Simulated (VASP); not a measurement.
Crystal: InPt.

```
In Pt
1.0
     1.58244    0.91362    4.32863
    -1.58244    0.91362    4.32863
     0.00000   -1.82725    4.32863
In Pt
1 1
Direct
  0.50000 0.50000 0.50000
  0.00000 0.00000 0.00000
```

```yaml
Program: VASP 6.6.1
Task: relaxation of cell and atoms
Functional: PBEsol
Potentials_or_basis: VASP PAW PBE potentials, release 64 (In_d, Pt)
Cutoff: 500 eV
k_mesh: 9 × 9 × 9
Occupations: fermi-dirac, width 0.1 eV
Spin: no spin polarisation
```

At the start: pressure -6.7 GPa; volume 18.77 Å³/atom.

Q: How do energy, volume and symmetry change on relaxing?

A: Over 6 steps the energy falls by 20.3 meV/atom and the volume is 17.82 Å³/atom (-5.1 %); space group R-3m (No. 166, to 0.1 Å) before and after.

The path:
```
step  energy change (eV)  largest force (eV/Å)  pressure (GPa)  volume (Å³)
   1              0.0000                0.0000           -6.65        37.55
   2              0.0462                0.0000           12.42        33.47
   3             -0.0389                0.0000           -0.18        35.81
   4             -0.0389                0.0000           -0.04        35.78
   5             -0.0402                0.0000            0.01        35.71
   6             -0.0406                0.0000            0.07        35.63
```

Final structure:
```
CELL_PARAMETERS angstrom
1.54875 0.89417 4.28841
-1.54875 0.89417 4.28841
0.00000 -1.78834 4.28841
ATOMIC_POSITIONS crystal
In 0.50000 0.50000 0.50000
Pt 0.00000 0.00000 0.00000
```

Caveat: the PAW data sets were made with another functional, which shifts forces and pressure a little.

The PBEsol cell relaxation behind this (2 atoms in its input) took 4.3 min of wall time on one MPI rank of Intel Xeon 8481C. The command was `mpirun -np 1 vasp_std > vasp.out`. The host was shared with other jobs.
